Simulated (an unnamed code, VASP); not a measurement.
V2GeO2: VASP beside the unnamed code

```
V Ge O
1.0
     3.30000    0.00000    0.00000
    -1.65000    2.85788    0.00000
     0.00000    0.00000    6.57000
V Ge O
2 1 2
Direct
  0.33333 0.66667 0.29000
  0.66667 0.33333 0.71000
  0.00000 0.00000 0.00000
  0.66667 0.33333 0.37000
  0.33333 0.66667 0.63000
```

Alike in both runs: task relaxation of cell and atoms; functional PBE; k mesh 4 × 4 × 2; occupations gaussian, width 0.15 eV; collinear spin.

|  | VASP | unnamed code |
| --- | --- | --- |
| version | VASP 6.6.1 | unnamed code |
| potentials or method | VASP PAW PBE potentials, release 64 (V_sv, Ge_d, O) | scalar-relativistic, plane waves, PAW |
| plane-wave cutoff (eV) | 600 | 420 |
| valence electrons in the cell | 52 | 52 |

VASP gave:

* gap on the k mesh at the Fermi level, each at its own relaxed structure (eV): none
* net moment per atom (μB): 0.67
* size of the moment on the site where the two differ most (μB): 1.67
* relaxed volume (Å³/atom): 13.07
* relaxed length of the cell vector where the two differ most in proportion (Å): 7.910

Problem. What did the unnamed code give for the same quantities?

Solution. gap on the k mesh at the Fermi level, each at its own relaxed structure (eV): none; net moment per atom (μB): 0.67; size of the moment on the site where the two differ most (μB): 1.28; relaxed volume (Å³/atom): 13.57; relaxed length of the cell vector where the two differ most in proportion (Å): 8.300.

Site moments also hang on the region over which each program counts them. A gap of «none» marks a metal or a gap that the smearing closes.

The k mesh is coarse, so the values compare programs but aren't converged.

Time and hardware:

|  | VASP | unnamed code |
| --- | --- | --- |
| wall time | not given | 43 s |
| run on | 1 core | 1 thread |
| processor | virtual AMD Turin | Intel Xeon Platinum 8259CL (Skylake/Cascade Lake) |
| launch command | `mpirun -np 1 vasp_std > vasp.out` | `dft run input.yaml --threads 1 --pin off --max-ram 2560MiB --backend cpu --events-out ev --progress --plain --runs-dir out` |

Each run was timed once on a host shared with other jobs, which can slow it. The unnamed code's time covers its whole relaxation, of 15 steps. The unnamed code was a development build. These times show the scale of the cost.
